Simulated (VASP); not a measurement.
The system is AlGaAs2.

```
Al Ga As
1.0
     2.02921    1.17156    6.61713
    -2.02921    1.17156    6.61713
     0.00000   -2.34313    6.61713
Al Ga As
1 1 2
Direct
  0.99971 0.99971 0.99971
  0.50011 0.50011 0.50011
  0.12468 0.12468 0.12468
  0.62550 0.62550 0.62550
```

| Item | Value |
| --- | --- |
| Program | VASP 6.6.1 |
| Task | relaxation of cell and atoms |
| Functional | r2SCAN |
| Potentials or basis | VASP PAW PBE potentials, release 64 (Al, Ga_d, As) |
| Cutoff | 600 eV |
| k mesh | 6 × 6 × 6 |
| Occupations | fermi-dirac, width 0.02 eV |
| Spin | no spin polarisation |

At the start: pressure -2.3 GPa; volume 23.60 Å³/atom.

Question: Where does the relaxation end?

Answer: Over 6 steps the energy falls by 5.8 meV/atom and the volume is 22.83 Å³/atom (-3.2 %); space group R3m (No. 160, to 0.1 Å) before and after.

Step by step:
| step | energy change (eV) | largest force (eV/Å) | pressure (GPa) | volume (Å³) |
| --- | --- | --- | --- | --- |
| 1 | 0.0000 | 0.0362 | -2.30 | 94.39 |
| 2 | -0.0178 | 0.0251 | 1.26 | 89.84 |
| 3 | -0.0233 | 0.0280 | 0.03 | 91.27 |
| 4 | -0.0233 | 0.0280 | -0.02 | 91.33 |
| 5 | -0.0233 | 0.0114 | -0.02 | 91.33 |
| 6 | -0.0233 | 0.0046 | -0.02 | 91.33 |

Final structure:
```
CELL_PARAMETERS angstrom
2.00700 1.15874 6.54541
-2.00700 1.15874 6.54541
0.00000 -2.31748 6.54541
ATOMIC_POSITIONS crystal
Al 0.99967 0.99967 0.99967
Ga 0.50015 0.50015 0.50015
As 0.12483 0.12483 0.12483
As 0.62535 0.62535 0.62535
```

Caveat: the PAW data sets were made with another functional, which shifts forces and pressure a little.

The r2SCAN cell relaxation behind this (4 atoms in its input) took 30 min (wall time) on one MPI rank of AMD EPYC 9R45 (Zen 5). Launch command: `mpirun -np 1 vasp_std > vasp.out`. The host was shared with other jobs, which can slow a run.
